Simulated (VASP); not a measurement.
Input of a VASP 6.6.1 run:

Contents of INCAR:

```
SYSTEM = ZrCo2P17
PREC = Accurate
ENCUT = 400
EDIFF = 1E-6
ISMEAR = -1
SIGMA = 0.1267
LREAL = Auto
LASPH = .True.
NELM = 120
ALGO = Normal
ISIF = 2
LWAVE = .False.
LCHARG = .False.
GGA = PE
ISYM = -1
NBANDS = 74
GGA_COMPAT = .False.
```

File KPOINTS:

```
explicit points
1
Reciprocal
  0.25000000   0.25000000   0.25000000 1
```

Contents of POSCAR:

```
ZrCo2P17
1.0
    6.2302900000     -0.0420620000     -0.1372180000
   -0.0420620000      6.5845580000     -0.0758190000
   -0.1372180000     -0.0758190000      6.5099230000
P Co Zr
17 2 1
Direct
    0.1327182396      0.7802806529      0.0743193783
    0.4698280271      0.0067222611      0.0421162489
    0.6287756194      0.6413244340      0.7768154723
    0.3046192635      0.8966657236      0.6428806523
    0.6199855306      0.9413540740      0.4219083235
    0.8631401987      0.1080285846      0.2738769707
    0.7938510611      0.4188197780      0.4464205109
    0.2460875114      0.5160155662      0.4792003562
    0.7091432128      0.8039265138      0.0697948528
    0.4595676761      0.3678946512      0.9278193247
    0.2218045641      0.2738873913      0.2271313266
    0.5174554879      0.5734619387      0.2735486300
    0.5253485932      0.2632544514      0.5744733037
    0.7853474751      0.1071963757      0.7289395484
    0.9591233053      0.7783955876      0.7351620222
    0.0730138967      0.7800176967      0.3897130554
    0.1654514904      0.1466998716      0.9128924505
    0.2292530817      0.5604729124      0.7738239216
    0.0663963031      0.2535254900      0.5962296047
    0.8818800587      0.3866014024      0.9948788257
```

Potentials or basis: VASP PAW PBE potentials, release 64 (P, Co, Zr_sv).

Launch:

```bash
$ cat potpaw_PBE.64/P/POTCAR potpaw_PBE.64/Co/POTCAR potpaw_PBE.64/Zr_sv/POTCAR > POTCAR
$ mpirun -np 1 vasp_std > vasp.out
```

Question: Estimate the pressure.

Answer: 21.3 GPa.

Question: Predict the largest force.

Answer: 4.571 eV/Å.

Question: What does it give for the band gap on the k mesh?

Answer: Zero (an odd number of electrons rules out a gap without spin polarisation).

Forces in eV/Å, atoms in the order of the input:
```
P    1.066 -0.663 -1.336
P   -1.726  0.822  0.831
P    0.484  0.767 -0.266
P    0.470  0.529 -0.010
P   -2.094 -0.112  0.643
P    2.242  1.478 -0.095
P   -0.229  0.488 -0.666
P    0.221 -0.308 -3.088
P    1.636 -3.433  0.539
P    1.182 -0.015  0.278
P   -0.395 -0.560  1.951
P    0.598  1.117 -1.441
P   -1.364 -1.443 -0.230
P    0.681 -1.437  0.296
P   -0.627  0.000 -0.408
P   -0.919  0.232  0.644
P   -0.538 -0.064 -2.150
Co  -0.771  2.292  3.879
Co   0.206 -0.923 -0.397
Zr  -0.123  1.231  1.024
```

Caveat: the atoms stand as in a frame of molecular dynamics; the run has no spin polarisation. Spin polarisation is off, so any magnetic state and its effect on volume and gap are missing.

Time and hardware: the PBE single point behind this (20 atoms in its input) took 68 s of wall time on one MPI rank of Intel Xeon Platinum 8259CL (Skylake/Cascade Lake). The host was shared with other jobs, which can slow a run.
